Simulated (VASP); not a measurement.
The system is AgO.

```
Ag O
1.0
     3.10827    0.00000    0.00000
     0.00000    3.10827    0.00000
     0.00000    0.00000    3.10827
Ag O
1 1
Direct
  0.00000 0.00000 0.00000
  0.50000 0.50000 0.50000
```

- Program: VASP 6.6.1
- Task: relaxation of cell and atoms
- Functional: PBEsol
- Potentials or basis: VASP PAW PBE potentials, release 64 (Ag, O)
- Cutoff: 600 eV
- k mesh: 6 × 6 × 6
- Occupations: fermi-dirac, width 0.1 eV
- Spin: no spin polarisation

At the start: pressure -20.9 GPa; volume 15.02 Å³/atom.

Task: Where does the relaxation end?

Result: Over 3 steps the energy falls by 327.0 meV/atom and the volume is 11.33 Å³/atom (-24.5 %); space group Pm-3m (No. 221, to 0.1 Å) before and after.

The path:
```csv
step,energy change (eV),largest force (eV/Å),pressure (GPa),volume (Å³)
1,0.0000,0.0000,-20.94,30.03
2,-0.6506,0.0000,2.89,22.28
3,-0.6540,0.0000,0.01,22.67
```

Final structure:
```
Ag O
1.0
     2.83012    0.00000    0.00000
     0.00000    2.83012    0.00000
     0.00000    0.00000    2.83012
Ag O
1 1
Direct
  0.00000 0.00000 0.00000
  0.50000 0.50000 0.50000
```

Caveat: the volume moved by over 15 % at a fixed basis, so the end points are rough; the PAW data sets were made with another functional, which shifts forces and pressure a little; an odd number of electrons without spin polarisation forces a metal; a magnetic or distorted state may lie lower.

The PBEsol cell relaxation behind this (2 atoms in its input) took 34 s of wall time on one MPI rank of Intel Xeon (Emerald Rapids). Launch command: `mpirun -np 1 vasp_std > vasp.out`. The host was shared with other jobs.
